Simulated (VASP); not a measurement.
# Cr2O (antifluorite type) (Fm-3m) in VASP: notebook

The runs below take Cr2O (antifluorite type) through single point, with PBE.

Program: VASP 6.6.1. These are calculated values, not measurements. Logs are shortened: lines on timing, memory, paths and dates and some standing lists are left out, and cuts for length are marked.

## (1) The cell of the first run

The structure is cubic, space group Fm-3m (No. 225). The conventional cell has a = 4.889 Å, b = 4.889 Å, c = 4.889 Å, α = 90.00°, β = 90.00°, γ = 90.00°. Within 2.8 Å of Cr (site symmetry -43m) lie 4 O at 2.12 Å and 6 Cr at 2.44 Å. O (site symmetry m-3m) has 8 Cr at 2.12 Å within 2.8 Å.

## (2) Single point, PBE

Contents of INCAR:

```
PREC = Accurate
ENCUT = 600
EDIFF = 1E-6
ISMEAR = -1
SIGMA = 0.06122561905347299
LREAL = F
LASPH = T
NELM = 120
ALGO = Normal
ISIF = 2
LWAVE = F
LCHARG = T
GGA = PE
LELF = T
LVHAR = T
NBANDS = 22
GGA_COMPAT = F
```

Contents of KPOINTS:

```
Automatic mesh
0
Gamma
  19 19 19
```

Contents of POSCAR:

```
Cr2O
1.0
    0.0000000000      2.4447432379      2.4447432379
    2.4447432379      0.0000000000      2.4447432379
    2.4447432379      2.4447432379      0.0000000000
Cr O
2 1
Direct
    0.2500000000      0.2500000000      0.2500000000
    0.7500000000      0.7500000000      0.7500000000
    0.0000000000      0.0000000000      0.0000000000
```

Potentials or basis: VASP PAW PBE potentials, release 64 (Cr_pv, O).

On the command line:

```console
$ cat potpaw_PBE.64/Cr_pv/POTCAR potpaw_PBE.64/O/POTCAR > POTCAR
$ mpirun -np 1 vasp_std > vasp.out
```

OUTCAR:

```text
PREC = Accurate
   ENCUT = 600
   EDIFF = 1E-6
   ISMEAR = -1
   LREAL = F
   LASPH = T
   NELM = 120
   ISIF = 2
   GGA = PE

 ion  position               nearest neighbor table
   1  0.250  0.250  0.250-   3 2.12   3 2.12   3 2.12   3 2.12   2 2.44   2 2.44   2 2.44   2 2.44
                             2 2.44   2 2.44
   2  0.750  0.750  0.750-   3 2.12   3 2.12   3 2.12   3 2.12   1 2.44   1 2.44   1 2.44   1 2.44
                             1 2.44   1 2.44
   3  0.000  0.000  0.000-   2 2.12   2 2.12   2 2.12   1 2.12   2 2.12   1 2.12   1 2.12   1 2.12

  LATTYP: Found a face centered cubic cell.
 ALAT       =     4.8894864758

  Lattice vectors:

 A1 = (   0.0000000000,   2.4447432379,   2.4447432379)
 A2 = (   2.4447432379,   0.0000000000,   2.4447432379)
 A3 = (   2.4447432379,   2.4447432379,   0.0000000000)

Analysis of symmetry for initial positions (statically):
=====================================================================
 Subroutine PRICEL returns:
 Original cell was already a primitive cell.

 Routine SETGRP: Setting up the symmetry group for a
 face centered cubic supercell.

 Subroutine GETGRP returns: Found 48 space group operations
 (whereof 48 operations were pure point group operations)
 out of a pool of 48 trial point group operations.

The static configuration has the point symmetry O_h .

Analysis of symmetry for dynamics (positions and initial velocities):
=====================================================================
 Subroutine PRICEL returns:
 Original cell was already a primitive cell.

 Routine SETGRP: Setting up the symmetry group for a
 face centered cubic supercell.

 Subroutine GETGRP returns: Found 48 space group operations
 (whereof 48 operations were pure point group operations)
 out of a pool of 48 trial point group operations.

The dynamic configuration has the point symmetry O_h .

 Subroutine INISYM returns: Found 48 space group operations
 (whereof 48 operations are pure point group operations),
 and found     1 'primitive' translations

----------------------------------------------------------------------------------------

                                     Primitive cell

  volume of cell :      29.2233

  direct lattice vectors                    reciprocal lattice vectors
     0.000000000  2.444743238  2.444743238    -0.204520455  0.204520455  0.204520455
     2.444743238  0.000000000  2.444743238     0.204520455 -0.204520455  0.204520455
     2.444743238  2.444743238  0.000000000     0.204520455  0.204520455 -0.204520455

  length of vectors
     3.457389044  3.457389044  3.457389044     0.354239820  0.354239820  0.354239820

  position of ions in fractional coordinates (direct lattice)
     0.250000000  0.250000000  0.250000000
     0.750000000  0.750000000  0.750000000
     0.000000000  0.000000000  0.000000000

  ion indices of the primitive-cell ions
   primitive index   ion index
                 1           1
                 2           2
                 3           3

----------------------------------------------------------------------------------------

 KPOINTS: Automatic mesh

Automatic generation of k-mesh.
 Grid dimensions read from file:
 generate k-points for:   19   19   19

 Generating k-lattice:

  Cartesian coordinates                     Fractional coordinates (reciprocal lattice)
    -0.010764234  0.010764234  0.010764234     0.052631579  0.000000000  0.000000000
     0.010764234 -0.010764234  0.010764234     0.000000000  0.052631579  0.000000000
     0.010764234  0.010764234 -0.010764234     0.000000000  0.000000000  0.052631579

  Length of vectors
     0.018644201  0.018644201  0.018644201

  Shift w.r.t. Gamma in fractional coordinates (k-lattice)
     0.000000000  0.000000000  0.000000000

 Subroutine IBZKPT returns following result:
 ===========================================

 Found    220 irreducible k-points:

 Following reciprocal coordinates:
            Coordinates               Weight
  0.000000  0.000000  0.000000      1.000000
  0.052632  0.000000  0.000000      8.000000
  0.105263  0.000000  0.000000      8.000000
  0.157895  0.000000  0.000000      8.000000
  0.210526  0.000000  0.000000      8.000000
  0.263158  0.000000  0.000000      8.000000
[... 16 lines left out ...]
 -0.315789  0.052632  0.000000     24.000000
 -0.263158  0.052632  0.000000     24.000000
 [... further k-points ...]
   k-points           NKPTS =    220   k-points in BZ     NKDIM =    220   number of bands    NBANDS=     22
   number of dos      NEDOS =    301   number of ions     NIONS =      3
   total plane-waves  NPLWV =  21952
   dimension x,y,z NGX =    28 NGY =   28 NGZ =   28
   dimension x,y,z NGXF=    56 NGYF=   56 NGZF=   56
   ions per type =               2   1
   NGX,Y,Z   is equivalent  to a cutoff of  13.46, 13.46, 13.46 a.u.
   NGXF,Y,Z  is equivalent  to a cutoff of  26.93, 26.93, 26.93 a.u.
 SYSTEM =  unknown system
   PREC   = accura    normal or accurate (medium, high low for compatibility)
   ISTART =      0    job   : 0-new  1-cont  2-samecut
   ICHARG =      2    charge: 1-file 2-atom 10-const
   ISPIN  =      1    spin polarized calculation?
   LNONCOLLINEAR =      F non collinear calculations
   LSORBIT =      F    spin-orbit coupling
   LASPH  =      T    aspherical Exc in radial PAW
   ENCUT  =  600.0 eV  44.10 Ry    6.64 a.u.   6.91  6.91  6.91*2*pi/ulx,y,z
   NELM   =    120;   NELMIN=  2; NELMDL= -5     # of ELM steps
   EDIFF  = 0.1E-05   stopping-criterion for ELM
   LREAL  =      F    real-space projection
   EDIFFG = 0.1E-04   stopping-criterion for IOM
   NSW    =      0    number of steps for IOM
   IBRION =     -1    ionic relax: 0-MD 1-quasi-New 2-CG
   NFREE  =      0    steps in history (QN), initial steepest desc. (CG)
   ISIF   =      2    stress and relaxation
   ISYM   =      2    0-nonsym 1-usesym 2-fastsym
   POTIM  = 0.5000    time-step for ionic-motion
   TEBEG  =    0.0;   TEEND  =   0.0 temperature during run
   PSTRESS=    0.0 pullay stress
   NELECT =      30.0000    total number of electrons
   NUPDOWN=      -1.0000    fix difference up-down
   EMIN   =  10.00;   EMAX   =-10.00  energy-range for DOS
   EFERMI =   0.00;   METHOD = LEGACY
   ISMEAR =    -1;   SIGMA  =   0.06  broadening in eV -4-tet -1-fermi 0-gaus
   EFERMI_NEDOS =   21; number of points for ismear=-14 and -15
   IALGO  =     38    algorithm
   IMIX   =      4    mixing-type and parameters
     AMIX     =   0.40;   BMIX     =  1.00
     AMIX_MAG =   1.60;   BMIX_MAG =  1.00
  volume/ion in A,a.u.               =       9.74        65.74
  Fermi-wavevector in a.u.,A,eV,Ry     =   1.651475  3.120835 37.108116  2.727370
  Thomas-Fermi vector in A             =   2.740248
   LORBIT       =      0    0 simple, 1 ext, 2 COOP (PROOUT), +10 PAW based schemes
   GGA     = PE    functional components
   LHFCALC =     F    Hartree Fock is set to
   AEXX    =    0.0000 exact exchange contribution
   IVDW    =     0    specifies the selected vdW correction
   LEPSILON=     F    determine dielectric tensor
   LRPA    =     F    only Hartree local field effects (RPA)
 non-spin polarized calculation
  energy-cutoff  :      600.00
  volume of cell :       29.22
 maximum number of plane-waves:       990
   NGX = 13   NGY = 13   NGZ = 13

 number of electron      29.9999996 magnetization

 Free energy of the ion-electron system (eV)
  ---------------------------------------------------
  ext. energy  EPLUGINS =         0.00000000
  ---------------------------------------------------
  free energy    TOTEN  =       -23.07118260 eV

  energy without entropy =      -23.01981176  energy(sigma->0) =      -23.04549718

 E-fermi :  11.3236     XC(G=0): -13.4311

 val. band max:       11.3208271367   @ k =  -0.2632   0.2105   0.0000
 cond. band min:      11.3239829649   @ k =  -0.4737   0.1053   0.0000
 fundamental gap:      0.0031558283
 Fermi energy:        11.3235916608

 k-point     1 :       0.0000    0.0000    0.0000
  band No.  band energies     occupation
      1     -32.2654      2.00000
      2     -32.2654      2.00000
      3     -32.2654      2.00000
      4     -31.7346      2.00000
      5     -31.7346      2.00000
      6     -31.7346      2.00000
[... 14 lines left out ...]
     21      14.0864      0.00000
     22      18.7808      0.00000

 k-point     2 :       0.0526    0.0000    0.0000
  band No.  band energies     occupation
      1     -32.2631      2.00000
      2     -32.2621      2.00000
      3     -32.2621      2.00000
      4     -31.7401      2.00000
      5     -31.7386      2.00000
      6     -31.7386      2.00000
[... 14 lines left out ...]
     21      14.0064      0.00000
     22      18.7810      0.00000

 k-point     3 :       0.1053    0.0000    0.0000
  band No.  band energies     occupation
      1     -32.2563      2.00000
      2     -32.2524      2.00000
      3     -32.2524      2.00000
      4     -31.7563      2.00000
      5     -31.7504      2.00000
      6     -31.7504      2.00000
[... 14 lines left out ...]
     21      13.7815      0.00000
     22      18.7798      0.00000

 k-point     4 :       0.1579    0.0000    0.0000
  band No.  band energies     occupation
      1     -32.2449      2.00000
      2     -32.2364      2.00000
      3     -32.2364      2.00000
      4     -31.7821      2.00000
      5     -31.7696      2.00000
      6     -31.7696      2.00000
[... 14 lines left out ...]
     21      13.4501      0.00000
     22      18.7786      0.00000

 k-point     5 :       0.2105    0.0000    0.0000
  band No.  band energies     occupation
      1     -32.2289      2.00000
      2     -32.2145      2.00000
      3     -32.2145      2.00000
      4     -31.8159      2.00000
      5     -31.7956      2.00000
      6     -31.7956      2.00000
[... 14 lines left out ...]
     21      13.1692      0.00000
     22      18.7702      0.00000

 k-point     6 :       0.2632    0.0000    0.0000
  band No.  band energies     occupation
      1     -32.2082      2.00000
      2     -32.1870      2.00000
      3     -32.1870      2.00000
      4     -31.8559      2.00000
      5     -31.8275      2.00000
      6     -31.8275      2.00000
[... 14 lines left out ...]
     21      13.1120      0.00000
     22      18.2441      0.00000

 k-point     7 :       0.3158    0.0000    0.0000
  band No.  band energies     occupation
      1     -32.1830      2.00000
      2     -32.1546      2.00000
      3     -32.1546      2.00000
      4     -31.8998      2.00000
      5     -31.8642      2.00000
      6     -31.8642      2.00000
[... 324 lines left out ...]
      6     -31.9302      2.00000
[... 14 lines left out ...]
     21      14.0071      0.00000
     22      15.9495      0.00000

 k-point    21 :      -0.4211    0.0526    0.0000
  band No.  band energies     occupation
      1     -32.1663      2.00000
      2     -32.0499      2.00000
      3     -32.0351      2.00000
      4     -32.0220      2.00000
      5     -32.0040      2.00000
      6     -31.8885      2.00000
[... 14 lines left out ...]
     21      13.6756      0.00000
     22      16.2517      0.00000

 k-point    22 :      -0.3684    0.0526    0.0000
  band No.  band energies     occupation
      1     -32.1984      2.00000
      2     -32.0871      2.00000
      3     -32.0638      2.00000
      4     -31.9932      2.00000
      5     -31.9599      2.00000
      6     -31.8491      2.00000
[... 14 lines left out ...]
     21      13.3133      0.00000
     22      16.7832      0.00000

 k-point    23 :      -0.3158    0.0526    0.0000
  band No.  band energies     occupation
      1     -32.2252      2.00000
      2     -32.1250      2.00000
      3     -32.1046      2.00000
      4     -31.9463      2.00000
      5     -31.9157      2.00000
      6     -31.8134      2.00000
[... 14 lines left out ...]
     21      13.3023      0.00000
     22      17.4016      0.00000

 k-point    24 :      -0.2632    0.0526    0.0000
  band No.  band energies     occupation
      1     -32.2464      2.00000
      2     -32.1594      2.00000
      3     -32.1425      2.00000
      4     -31.8998      2.00000
      5     -31.8737      2.00000
      6     -31.7827      2.00000
[... 14 lines left out ...]
     21      13.3130      0.00000
     22      18.0926      0.00000

 [... further k-points ...]
[... 5 lines left out ...]
  --------------------------------------------------------------------------------------
  -------------------------------------------------------------------------------------
  Total        1.6972690      1.6972690      1.6972690     -0.0000000     -0.0000000      0.0000000
  in kB       93.0532400     93.0532400     93.0532400     -0.0000000     -0.0000000      0.0000000
  external PRESSURE =      93.0532400 kB  Pullay stress =       0.0000000 kB

 VOLUME and BASIS-vectors are now :
 -----------------------------------------------------------------------------
  energy-cutoff  :      600.00
  volume of cell :       29.22
      direct lattice vectors                 reciprocal lattice vectors
     0.000000000  2.444743238  2.444743238    -0.204520455  0.204520455  0.204520455
     2.444743238  0.000000000  2.444743238     0.204520455 -0.204520455  0.204520455
     2.444743238  2.444743238  0.000000000     0.204520455  0.204520455 -0.204520455

 POSITION                                       TOTAL-FORCE (eV/Angst)
 -----------------------------------------------------------------------------------
      1.22237      1.22237      1.22237        -0.000000      0.000000      0.000000
      3.66711      3.66711      3.66711         0.000000     -0.000000     -0.000000
      0.00000      0.00000      0.00000        -0.000000     -0.000000     -0.000000
 -----------------------------------------------------------------------------------
    total drift:                                0.000000      0.000000      0.000000

  FREE ENERGIE OF THE ION-ELECTRON SYSTEM (eV)
  ---------------------------------------------------
  free  energy   TOTEN  =       -23.0711825991 eV

  energy  without entropy=      -23.0198117638  energy(sigma->0) =      -23.04549718
```

It took 82 s on 1 thread of Intel Xeon 6975P-C (Granite Rapids), shared host; peak memory 0.27 GiB.

What came out:

| Property | Result |
| --- | --- |
| Free energy | -23.0712 eV |
| Pressure | 9.3 GPa |
| Band gap on the k mesh | zero (bands 15 and 16 overlap by 1.13 eV) |

Levels at points of the mesh, in eV from the Fermi level:
```csv
k point,band 13,band 14,band 15,band 16,band 17,band 18
"(0.00, 0.00, 0.00)",-3.30,0.75,0.75,0.75,1.46,1.46
```

Caveat: the cell stands under pressure; the run has no spin polarisation. With open d or f shells a metallic result of PBE can be an artefact of self-interaction; +U or a hybrid may open a gap.

## (3) Single point, PBE

This run uses another cell than the first one, of 9.94 Å³/atom.

Contents of INCAR:

```
SYSTEM = Cr2O
PREC = Accurate
ENCUT = 600
EDIFF = 1E-6
ISMEAR = -1
SIGMA = 0.06122561905347299
LREAL = .FALSE.
LASPH = .TRUE.
NELM = 120
ALGO = Normal
ISIF = 2
LWAVE = .FALSE.
LCHARG = .FALSE.
GGA = PE
NBANDS = 22
GGA_COMPAT = .FALSE.
```

Contents of KPOINTS:

```
regular mesh
0
G
  19 19 19
  0 0 0
```

Contents of POSCAR:

```
Cr2O
1.0
    0.0000000000      2.4616040689      2.4616040689
    2.4616040689      0.0000000000      2.4616040689
    2.4616040689      2.4616040689      0.0000000000
Cr O
2 1
Direct
    0.2500000000      0.2500000000      0.2500000000
    0.7500000000      0.7500000000      0.7500000000
    0.0000000000      0.0000000000      0.0000000000
```

Potentials or basis: VASP PAW PBE potentials, release 64 (Cr_pv, O).

On the command line:

```console
$ cat potpaw_PBE.64/Cr_pv/POTCAR potpaw_PBE.64/O/POTCAR > POTCAR
$ mpirun -np 1 vasp_std > vasp.out
```

It took 80 s on 1 thread of Intel Xeon 6975P-C (Granite Rapids), shared host; peak memory 0.27 GiB.

The run converged. Its results:

```yaml
Free_energy: -23.0984 eV
Pressure: 4.4 GPa
Band_gap_on_the_k_mesh: zero (bands 15 and 16 overlap by 1.09 eV)
```

Levels at points of the mesh, in eV from the Fermi level:
| k point | band 12 | band 13 | band 14 | band 15 | band 16 | band 17 | band 18 | band 19 |
| --- | --- | --- | --- | --- | --- | --- | --- | --- |
| (0.00, 0.00, 0.00) | -3.49 | -3.31 | 0.73 | 0.73 | 0.73 | 1.42 | 1.42 | 1.42 |

Caveat: the cell stands under pressure; the run has no spin polarisation.

(Part 1 of 2 ends here.)
